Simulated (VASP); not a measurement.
# CaB6 (Pm-3m) in VASP: further runs

The runs below take CaB6 through relaxation of cell and atoms, single point, with PBE.

Program: VASP 6.6.1. These are calculated values, not measurements. Logs are shortened: lines on timing, memory, paths and dates and some standing lists are left out, and cuts for length are marked.

## Step 1: The cell of the first run

The structure is cubic, space group Pm-3m (No. 221). The conventional cell has a = 4.147 Å, b = 4.147 Å, c = 4.147 Å, α = 90.00°, β = 90.00°, γ = 90.00°. Within 4.2 Å of Ca (site symmetry m-3m) lie 24 B at 3.05 Å and 6 Ca at 4.15 Å. Within 2.2 Å of B (site symmetry 4mm) lie 5 B at 1.67 to 1.75 Å.

## Step 2: Relaxation of cell and atoms, PBE

Input file INCAR:

```
PREC = Accurate
ENCUT = 500
EDIFF = 1E-7
ISMEAR = 0
SIGMA = 0.01
LREAL = F
LASPH = T
NELM = 120
ALGO = Normal
ISIF = 3
LWAVE = F
LCHARG = F
GGA = PE
IBRION = 2
NSW = 100
EDIFFG = -0.002
GGA_COMPAT = F
NELMIN = 4
```

Input file KPOINTS:

```
regular mesh
0
Gamma
  8 8 8
```

Input file POSCAR:

```
CaB6
1.0
    4.1472282148      0.0000000000      0.0000000000
    0.0000000000      4.1472282148      0.0000000000
    0.0000000000      0.0000000000      4.1472282148
Ca B
1 6
Direct
    0.5000000000      0.5000000000      0.5000000000
    0.0000000000      0.0000000000      0.2981990555
    0.0000000000      0.0000000000      0.7018009445
    0.2981990555      0.0000000000      0.0000000000
    0.7018009445      0.0000000000      0.0000000000
    0.0000000000      0.2981990555      0.0000000000
    0.0000000000      0.7018009445      0.0000000000
```

Potentials or basis: VASP PAW PBE potentials, release 64 (Ca_sv, B).

Run with:

```
cat potpaw_PBE.64/Ca_sv/POTCAR potpaw_PBE.64/B/POTCAR > POTCAR
mpirun -np 1 vasp_std > vasp.out
```

OUTCAR:

```text
PREC = Accurate
   ENCUT = 500
   EDIFF = 1E-7
   ISMEAR = 0
   LREAL = F
   LASPH = T
   NELM = 120
   ISIF = 3
   GGA = PE
   IBRION = 2
   NSW = 100
   EDIFFG = -0.002
   NELMIN = 4

 ion  position               nearest neighbor table
   1  0.500  0.500  0.500-
   2  0.000  0.000  0.298-   3 1.67   4 1.75   5 1.75   6 1.75   7 1.75
   3  0.000  0.000  0.702-   2 1.67   4 1.75   5 1.75   6 1.75   7 1.75
   4  0.298  0.000  0.000-   5 1.67   3 1.75   2 1.75   6 1.75   7 1.75
   5  0.702  0.000  0.000-   4 1.67   3 1.75   2 1.75   6 1.75   7 1.75
   6  0.000  0.298  0.000-   7 1.67   3 1.75   4 1.75   5 1.75   2 1.75
   7  0.000  0.702  0.000-   6 1.67   3 1.75   4 1.75   5 1.75   2 1.75

  LATTYP: Found a simple cubic cell.
 ALAT       =     4.1472282148

  Lattice vectors:

 A1 = (   4.1472282148,   0.0000000000,   0.0000000000)
 A2 = (   0.0000000000,   4.1472282148,   0.0000000000)
 A3 = (   0.0000000000,   0.0000000000,   4.1472282148)

Analysis of symmetry for initial positions (statically):
=====================================================================
 Subroutine PRICEL returns:
 Original cell was already a primitive cell.

 Routine SETGRP: Setting up the symmetry group for a
 simple cubic supercell.

 Subroutine GETGRP returns: Found 48 space group operations
 (whereof 48 operations were pure point group operations)
 out of a pool of 48 trial point group operations.

The static configuration has the point symmetry O_h .

Analysis of symmetry for dynamics (positions and initial velocities):
=====================================================================
 Subroutine PRICEL returns:
 Original cell was already a primitive cell.

 Routine SETGRP: Setting up the symmetry group for a
 simple cubic supercell.

 Subroutine GETGRP returns: Found 48 space group operations
 (whereof 48 operations were pure point group operations)
 out of a pool of 48 trial point group operations.

The dynamic configuration has the point symmetry O_h .

 Subroutine INISYM returns: Found 48 space group operations
 (whereof 48 operations are pure point group operations),
 and found     1 'primitive' translations

----------------------------------------------------------------------------------------

                                     Primitive cell

  volume of cell :      71.3303

  direct lattice vectors                    reciprocal lattice vectors
     4.147228215  0.000000000  0.000000000     0.241124903  0.000000000  0.000000000
     0.000000000  4.147228215  0.000000000     0.000000000  0.241124903  0.000000000
     0.000000000  0.000000000  4.147228215     0.000000000  0.000000000  0.241124903

  length of vectors
     4.147228215  4.147228215  4.147228215     0.241124903  0.241124903  0.241124903

  position of ions in fractional coordinates (direct lattice)
     0.500000000  0.500000000  0.500000000
     0.000000000  0.000000000  0.298199055
     0.000000000  0.000000000  0.701800945
     0.298199055  0.000000000  0.000000000
     0.701800945  0.000000000  0.000000000
     0.000000000  0.298199055  0.000000000
     0.000000000  0.701800945  0.000000000

  ion indices of the primitive-cell ions
   primitive index   ion index
                 1           1
                 2           2
                 3           3
                 4           4
                 5           5
                 6           6
                 7           7

----------------------------------------------------------------------------------------

 KPOINTS: regular mesh

Automatic generation of k-mesh.
 Grid dimensions read from file:
 generate k-points for:    8    8    8

 Generating k-lattice:

  Cartesian coordinates                     Fractional coordinates (reciprocal lattice)
     0.030140613  0.000000000  0.000000000     0.125000000  0.000000000  0.000000000
     0.000000000  0.030140613  0.000000000     0.000000000  0.125000000  0.000000000
     0.000000000  0.000000000  0.030140613     0.000000000  0.000000000  0.125000000

  Length of vectors
     0.030140613  0.030140613  0.030140613

  Shift w.r.t. Gamma in fractional coordinates (k-lattice)
     0.000000000  0.000000000  0.000000000

 Subroutine IBZKPT returns following result:
 ===========================================

 Found     35 irreducible k-points:

 Following reciprocal coordinates:
            Coordinates               Weight
  0.000000  0.000000  0.000000      1.000000
  0.125000  0.000000  0.000000      6.000000
  0.250000  0.000000  0.000000      6.000000
  0.375000  0.000000  0.000000      6.000000
  0.500000  0.000000  0.000000      3.000000
  0.125000  0.125000  0.000000     12.000000
[... 16 lines left out ...]
  0.375000  0.375000  0.125000     24.000000
  0.500000  0.375000  0.125000     24.000000
 [... further k-points ...]
   k-points           NKPTS =     35   k-points in BZ     NKDIM =     35   number of bands    NBANDS=     18
   number of dos      NEDOS =    301   number of ions     NIONS =      7
   total plane-waves  NPLWV =  27000
   dimension x,y,z NGX =    30 NGY =   30 NGZ =   30
   dimension x,y,z NGXF=    60 NGYF=   60 NGZF=   60
   ions per type =               1   6
   NGX,Y,Z   is equivalent  to a cutoff of  12.03, 12.03, 12.03 a.u.
   NGXF,Y,Z  is equivalent  to a cutoff of  24.05, 24.05, 24.05 a.u.
 SYSTEM =  unknown system
   PREC   = accura    normal or accurate (medium, high low for compatibility)
   ISTART =      0    job   : 0-new  1-cont  2-samecut
   ICHARG =      2    charge: 1-file 2-atom 10-const
   ISPIN  =      1    spin polarized calculation?
   LNONCOLLINEAR =      F non collinear calculations
   LSORBIT =      F    spin-orbit coupling
   LASPH  =      T    aspherical Exc in radial PAW
   ENCUT  =  500.0 eV  36.75 Ry    6.06 a.u.   7.56  7.56  7.56*2*pi/ulx,y,z
   NELM   =    120;   NELMIN=  4; NELMDL= -5     # of ELM steps
   EDIFF  = 0.1E-06   stopping-criterion for ELM
   LREAL  =      F    real-space projection
   EDIFFG = -.2E-02   stopping-criterion for IOM
   NSW    =    100    number of steps for IOM
   IBRION =      2    ionic relax: 0-MD 1-quasi-New 2-CG
   NFREE  =      1    steps in history (QN), initial steepest desc. (CG)
   ISIF   =      3    stress and relaxation
   ISYM   =      2    0-nonsym 1-usesym 2-fastsym
   POTIM  = 0.5000    time-step for ionic-motion
   TEBEG  =    0.0;   TEEND  =   0.0 temperature during run
   PSTRESS=    0.0 pullay stress
   NELECT =      28.0000    total number of electrons
   NUPDOWN=      -1.0000    fix difference up-down
   EMIN   =  10.00;   EMAX   =-10.00  energy-range for DOS
   EFERMI =   0.00;   METHOD = LEGACY
   ISMEAR =     0;   SIGMA  =   0.01  broadening in eV -4-tet -1-fermi 0-gaus
   EFERMI_NEDOS =   21; number of points for ismear=-14 and -15
   IALGO  =     38    algorithm
   IMIX   =      4    mixing-type and parameters
     AMIX     =   0.40;   BMIX     =  1.00
     AMIX_MAG =   1.60;   BMIX_MAG =  1.00
  volume/ion in A,a.u.               =      10.19        68.77
  Fermi-wavevector in a.u.,A,eV,Ry     =   1.198679  2.265175 19.549278  1.436831
  Thomas-Fermi vector in A             =   2.334562
   LORBIT       =      0    0 simple, 1 ext, 2 COOP (PROOUT), +10 PAW based schemes
   GGA     = PE    functional components
   LHFCALC =     F    Hartree Fock is set to
   AEXX    =    0.0000 exact exchange contribution
   IVDW    =     0    specifies the selected vdW correction
   LEPSILON=     F    determine dielectric tensor
   LRPA    =     F    only Hartree local field effects (RPA)
 conjugate gradient relaxation of ions
 non-spin polarized calculation
 Gauss-broadening in eV      SIGMA  =   0.01
  energy-cutoff  :      500.00
  volume of cell :       71.33
 maximum number of plane-waves:      1856
   NGX = 15   NGY = 15   NGZ = 15

--------------------------------------- Ionic step        1  -------------------------------------------

 number of electron      28.0000002 magnetization

 Free energy of the ion-electron system (eV)
  ---------------------------------------------------
  ext. energy  EPLUGINS =         0.00000000
  ---------------------------------------------------
  free energy    TOTEN  =       -45.01512192 eV

  energy without entropy =      -45.01512192  energy(sigma->0) =      -45.01512192

------------------------ aborting loop because EDIFF is reached ----------------------------------------

  FORCE on cell =-STRESS in cart. coord.  units (eV):
  Direction    XX          YY          ZZ          XY          YZ          ZX
  --------------------------------------------------------------------------------------
  -------------------------------------------------------------------------------------
  Total        0.0863156      0.0863156      0.0863156     -0.0000000     -0.0000000      0.0000000
  in kB        1.9387686      1.9387686      1.9387686     -0.0000000     -0.0000000      0.0000000
  external PRESSURE =       1.9387686 kB  Pullay stress =       0.0000000 kB
[... 149 lines left out ...]
  energy  without entropy=      -45.0151814456  energy(sigma->0) =      -45.01518145

--------------------------------------- Ionic step        5  -------------------------------------------

 number of electron      28.0000002 magnetization

 Free energy of the ion-electron system (eV)
  ---------------------------------------------------
  ext. energy  EPLUGINS =         0.00000000
  ---------------------------------------------------
  free energy    TOTEN  =       -45.01518356 eV

  energy without entropy =      -45.01518356  energy(sigma->0) =      -45.01518356

 E-fermi :   4.6796     XC(G=0): -10.5617

 val. band max:        4.6462223924   @ k =   0.3750   0.0000   0.0000
 cond. band min:       4.7119335248   @ k =   0.5000   0.0000   0.0000
 fundamental gap:      0.0657111324
 Fermi energy:         4.6795834720

 k-point     1 :       0.0000    0.0000    0.0000
  band No.  band energies     occupation
      1     -36.5345      2.00000
      2     -17.5177      2.00000
      3     -17.5177      2.00000
      4     -17.5177      2.00000
      5      -9.7826      2.00000
      6      -2.2141      2.00000
[... 10 lines left out ...]
     17       7.4701      0.00000
     18       8.0038      0.00000
[... 466 lines left out ...]
      2     -17.5636      2.00000
      3     -17.5544      2.00000
      4     -17.5131      2.00000
      5      -9.1637      2.00000
      6      -4.1909      2.00000
[... 10 lines left out ...]
     17       8.9785      0.00000
     18       9.2452      0.00000

 [... further k-points ...]
[... 5 lines left out ...]
  --------------------------------------------------------------------------------------
  -------------------------------------------------------------------------------------
  Total        0.0020851      0.0020851      0.0020851     -0.0000000     -0.0000000      0.0000000
  in kB        0.0467829      0.0467829      0.0467829     -0.0000000     -0.0000000      0.0000000
  external PRESSURE =       0.0467829 kB  Pullay stress =       0.0000000 kB
[... 22 lines left out ...]
  FREE ENERGIE OF THE ION-ELECTRON SYSTEM (eV)
  ---------------------------------------------------
  free  energy   TOTEN  =       -45.0151835609 eV

  energy  without entropy=      -45.0151835590  energy(sigma->0) =      -45.01518356

 reached required accuracy - stopping structural energy minimisation
```

Run time: 2.4 min. Hardware: 1 thread of Intel Xeon 8481C, shared host; peak memory 0.2 GiB.

Results:

```yaml
Free_energy: -45.0152 eV
Relaxed_volume: 10.20 Å³/atom
Relaxed_cell: a = 4.149 Å, b = 4.149 Å, c = 4.149 Å, α = 90.00°, β = 90.00°, γ = 90.00°
Space_group_after_relaxing_to_0.1_Å: Pm-3m (No. 221)
Energy_gained_by_relaxing: 0.0 meV/atom
Ionic_steps: 5
Pressure_after_relaxing: 0.0 GPa
Band_gap_on_the_k_mesh: 0.07 eV (least direct gap 0.15 eV)
```

Final structure:
```
Ca B
1.0
     4.14877    0.00000    0.00000
     0.00000    4.14877    0.00000
     0.00000    0.00000    4.14877
Ca B
1 6
Direct
  0.50000 0.50000 0.50000
  0.00000 0.00000 0.29825
  0.00000 0.00000 0.70175
  0.29825 0.00000 0.00000
  0.70175 0.00000 0.00000
  0.00000 0.29825 0.00000
  0.00000 0.70175 0.00000
```

Levels at points of the mesh, in eV from the valence-band top:
| k point | band 11 | band 12 | band 13 | band 14 | band 15 | band 16 | band 17 | band 18 |
| --- | --- | --- | --- | --- | --- | --- | --- | --- |
| (0.00, 0.00, 0.00) | -5.30 | -0.32 | -0.32 | -0.32 | 2.82 | 2.82 | 2.82 | 3.36 |
| (0.50, 0.00, 0.00) | -2.38 | -2.38 | -1.78 | -0.08 | 0.07 | 3.19 | 3.19 | 3.84 |
| (0.50, 0.50, 0.00) | -2.69 | -2.69 | -1.47 | -1.47 | 3.07 | 3.07 | 4.04 | 4.34 |
| (0.50, 0.50, 0.50) | -4.35 | -1.08 | -1.08 | -1.08 | 4.24 | 4.72 | 4.72 | 4.81 |

## Step 3: Single point, PBE

Input file INCAR:

```
SYSTEM = CaB6
ALGO = Normal
EDIFF = 1E-6
ENCUT = 500
GGA = PE
GGA_COMPAT = .FALSE.
ISIF = 2
ISMEAR = 0
LASPH = .TRUE.
LCHARG = .FALSE.
LREAL = .FALSE.
LWAVE = .FALSE.
NBANDS = 23
NELM = 120
PREC = Accurate
SIGMA = 0.01
```

Input file KPOINTS:

```
k-points
0
G
  8 8 8
  0 0 0
```

Input file POSCAR:

```
CaB6
1.0
    4.1473557845      0.0000000000      0.0000000000
    0.0000000000      4.1473557845      0.0000000000
    0.0000000000      0.0000000000      4.1473557845
Ca B
1 6
Direct
    0.5000000000      0.5000000000      0.5000000000
    0.0000000000      0.0000000000      0.2981067930
    0.0000000000      0.0000000000      0.7018932070
    0.2981067930      0.0000000000      0.0000000000
    0.7018932070      0.0000000000      0.0000000000
    0.0000000000      0.2981067930      0.0000000000
    0.0000000000      0.7018932070      0.0000000000
```

Potentials or basis: VASP PAW PBE potentials, release 64 (Ca_sv, B).

Run with:

```
cat potpaw_PBE.64/Ca_sv/POTCAR potpaw_PBE.64/B/POTCAR > POTCAR
mpirun -np 1 vasp_std > vasp.out
```

OUTCAR:

```text
SYSTEM = CaB6
   EDIFF = 1E-6
   ENCUT = 500
   GGA = PE
   ISIF = 2
   ISMEAR = 0
   LASPH = .TRUE.
   LREAL = .FALSE.
   NELM = 120
   PREC = Accurate

 ion  position               nearest neighbor table
   1  0.500  0.500  0.500-
   2  0.000  0.000  0.298-   3 1.67   4 1.75   5 1.75   6 1.75   7 1.75
   3  0.000  0.000  0.702-   2 1.67   4 1.75   5 1.75   6 1.75   7 1.75
   4  0.298  0.000  0.000-   5 1.67   3 1.75   2 1.75   6 1.75   7 1.75
   5  0.702  0.000  0.000-   4 1.67   3 1.75   2 1.75   6 1.75   7 1.75
   6  0.000  0.298  0.000-   7 1.67   3 1.75   4 1.75   5 1.75   2 1.75
   7  0.000  0.702  0.000-   6 1.67   3 1.75   4 1.75   5 1.75   2 1.75

  LATTYP: Found a simple cubic cell.
 ALAT       =     4.1473557845

  Lattice vectors:

 A1 = (   4.1473557845,   0.0000000000,   0.0000000000)
 A2 = (   0.0000000000,   4.1473557845,   0.0000000000)
 A3 = (   0.0000000000,   0.0000000000,   4.1473557845)

Analysis of symmetry for initial positions (statically):
=====================================================================
 Subroutine PRICEL returns:
 Original cell was already a primitive cell.

 Routine SETGRP: Setting up the symmetry group for a
 simple cubic supercell.

 Subroutine GETGRP returns: Found 48 space group operations
 (whereof 48 operations were pure point group operations)
 out of a pool of 48 trial point group operations.

The static configuration has the point symmetry O_h .

Analysis of symmetry for dynamics (positions and initial velocities):
=====================================================================
 Subroutine PRICEL returns:
 Original cell was already a primitive cell.

 Routine SETGRP: Setting up the symmetry group for a
 simple cubic supercell.

 Subroutine GETGRP returns: Found 48 space group operations
 (whereof 48 operations were pure point group operations)
 out of a pool of 48 trial point group operations.

The dynamic configuration has the point symmetry O_h .

[... 124 lines left out ...]
   EFERMI_NEDOS =   21; number of points for ismear=-14 and -15
   IALGO  =     38    algorithm
   IMIX   =      4    mixing-type and parameters
     AMIX     =   0.40;   BMIX     =  1.00
     AMIX_MAG =   1.60;   BMIX_MAG =  1.00
  volume/ion in A,a.u.               =      10.19        68.77
  Fermi-wavevector in a.u.,A,eV,Ry     =   1.198642  2.265105 19.548076  1.436743
  Thomas-Fermi vector in A             =   2.334526
   LORBIT       =      0    0 simple, 1 ext, 2 COOP (PROOUT), +10 PAW based schemes
   GGA     = PE    functional components
   LHFCALC =     F    Hartree Fock is set to
   AEXX    =    0.0000 exact exchange contribution
   IVDW    =     0    specifies the selected vdW correction
   LEPSILON=     F    determine dielectric tensor
   LRPA    =     F    only Hartree local field effects (RPA)
 non-spin polarized calculation
 Gauss-broadening in eV      SIGMA  =   0.01
  energy-cutoff  :      500.00
  volume of cell :       71.34
 maximum number of plane-waves:      1856
   NGX = 15   NGY = 15   NGZ = 15

 number of electron      28.0000002 magnetization

 Free energy of the ion-electron system (eV)
  ---------------------------------------------------
  ext. energy  EPLUGINS =         0.00000000
  ---------------------------------------------------
  free energy    TOTEN  =       -45.01505457 eV

  energy without entropy =      -45.01505457  energy(sigma->0) =      -45.01505457

 E-fermi :   4.6792     XC(G=0): -10.5654

 val. band max:        4.6458657500   @ k =   0.3750   0.0000   0.0000
 cond. band min:       4.7114886836   @ k =   0.5000   0.0000   0.0000
 fundamental gap:      0.0656229336
 Fermi energy:         4.6791843484

 k-point     1 :       0.0000    0.0000    0.0000
  band No.  band energies     occupation
      1     -36.5258      2.00000
      2     -17.5092      2.00000
      3     -17.5092      2.00000
      4     -17.5092      2.00000
      5      -9.7912      2.00000
      6      -2.2151      2.00000
[... 613 lines left out ...]
     22      11.5141      0.00000
     23      12.5372      0.00000

 [... further k-points ...]
[... 5 lines left out ...]
  --------------------------------------------------------------------------------------
  -------------------------------------------------------------------------------------
  Total        0.0916501      0.0916501      0.0916501      0.0000000      0.0000000     -0.0000000
  in kB        2.0583987      2.0583987      2.0583987      0.0000000      0.0000000     -0.0000000
  external PRESSURE =       2.0583987 kB  Pullay stress =       0.0000000 kB

 VOLUME and BASIS-vectors are now :
 -----------------------------------------------------------------------------
  energy-cutoff  :      500.00
  volume of cell :       71.34
      direct lattice vectors                 reciprocal lattice vectors
     4.147355785  0.000000000  0.000000000     0.241117486  0.000000000  0.000000000
     0.000000000  4.147355785  0.000000000     0.000000000  0.241117486  0.000000000
     0.000000000  0.000000000  4.147355785     0.000000000  0.000000000  0.241117486

 POSITION                                       TOTAL-FORCE (eV/Angst)
 -----------------------------------------------------------------------------------
      2.07368      2.07368      2.07368         0.000000     -0.000000      0.000000
      0.00000      0.00000      1.23635         0.000000     -0.000000      0.044882
      0.00000      0.00000      2.91100         0.000000     -0.000000     -0.044882
      1.23635      0.00000      0.00000         0.044882     -0.000000      0.000000
      2.91100      0.00000      0.00000        -0.044882     -0.000000      0.000000
      0.00000      1.23635      0.00000         0.000000      0.044882      0.000000
      0.00000      2.91100      0.00000         0.000000     -0.044882      0.000000
 -----------------------------------------------------------------------------------
    total drift:                                0.000000      0.000000      0.000000

  FREE ENERGIE OF THE ION-ELECTRON SYSTEM (eV)
  ---------------------------------------------------
  free  energy   TOTEN  =       -45.0150545684 eV

  energy  without entropy=      -45.0150545665  energy(sigma->0) =      -45.01505457
```

Run time: 89 s. Hardware: 1 thread of Intel Xeon (Emerald Rapids), shared host; peak memory 0.19 GiB.

What came out:

| Property | Result |
| --- | --- |
| Free energy | -45.0151 eV |
| Pressure | 0.2 GPa |
| Largest force | 0.045 eV/Å |
| Band gap on the k mesh | 0.07 eV (least direct gap 0.14 eV) |

Forces on the atoms (eV/Å):
```
Ca   0.000  0.000  0.000
B    0.000  0.000  0.045
B    0.000  0.000 -0.045
B    0.045  0.000  0.000
B   -0.045  0.000  0.000
B    0.000  0.045  0.000
B    0.000 -0.045  0.000
```

A k mesh can miss the band edges.
